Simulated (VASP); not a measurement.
Crystal: Ta2Al5.

```
Ta Al
1.0
     4.32345    0.00000    0.00000
    -2.16172    3.74422    0.00000
     0.00000    0.00000    7.72059
Ta Al
2 5
Cartesian
  0.0000 2.4961 0.0000
  2.1617 1.2481 0.0000
  0.0000 2.4961 4.8500
  0.0000 2.4961 2.8706
  2.1617 1.2481 2.8706
  2.1617 1.2481 4.8500
  0.0000 0.0000 3.8603
```

The cell was generated, and may not be a known phase.

* Program: VASP 6.6.1
* Task: relaxation of cell and atoms
* Functional: PBE
* Potentials or basis: VASP PAW PBE potentials, release 64 (Ta_pv, Al)
* Cutoff: 500 eV
* k mesh: 4 × 4 × 2
* Occupations: gaussian, width 0.2 eV
* Spin: no spin polarisation

At the start: pressure 26.8 GPa; volume 17.85 Å³/atom.

Problem. How do energy, volume and symmetry change on relaxing?

Solution. Over 9 steps the energy falls by 864.6 meV/atom and the volume is 20.84 Å³/atom (+16.7 %); space group P6/mmm (No. 191, to 0.1 Å) before and after.

The path:
```csv
step,energy change (eV),largest force (eV/Å),pressure (GPa),volume (Å³)
1,0.0000,9.7560,26.76,124.98
2,-4.1899,0.1306,-10.09,186.68
3,-5.8113,0.4678,-3.95,154.91
4,-5.8454,0.4630,-3.31,153.74
5,-5.8352,0.9344,-1.15,149.00
6,-5.8583,0.6590,-2.35,151.53
7,-6.0392,0.3067,-0.03,146.13
8,-6.0422,0.2386,0.36,145.40
9,-6.0521,0.0582,0.14,145.90
```

Final structure:
```yaml
crystal:
  lattice:
    - [4.54737, 0.00000, 0.00000]
    - [-2.27369, 3.93814, 0.00000]
    - [0.00000, 0.00000, 8.14724]
  atoms:
    - { symbol: Ta, position: [0.33333, 0.66667, 0.00000] }
    - { symbol: Ta, position: [0.66667, 0.33333, 0.00000] }
    - { symbol: Al, position: [0.33333, 0.66667, 0.66794] }
    - { symbol: Al, position: [0.33333, 0.66667, 0.33206] }
    - { symbol: Al, position: [0.66667, 0.33333, 0.33206] }
    - { symbol: Al, position: [0.66667, 0.33333, 0.66794] }
    - { symbol: Al, position: [0.00000, 0.00000, 0.50000] }
```

Caveat: the k points lie up to 0.40 Å⁻¹ apart in the final cell, too coarse for converged energies and pressures of a metal; the volume moved by over 15 % at a fixed basis, so the end points are rough; the relaxation stopped at a loose force limit of 0.08 eV/Å, so its end isn't a converged minimum.

Run time: the PBE cell relaxation behind this (7 atoms in its input) needed 6 min on one MPI rank of Intel Xeon 8481C. Launch command: `mpirun -np 1 vasp_std > vasp.out`. The host was shared with other jobs, which can slow a run.
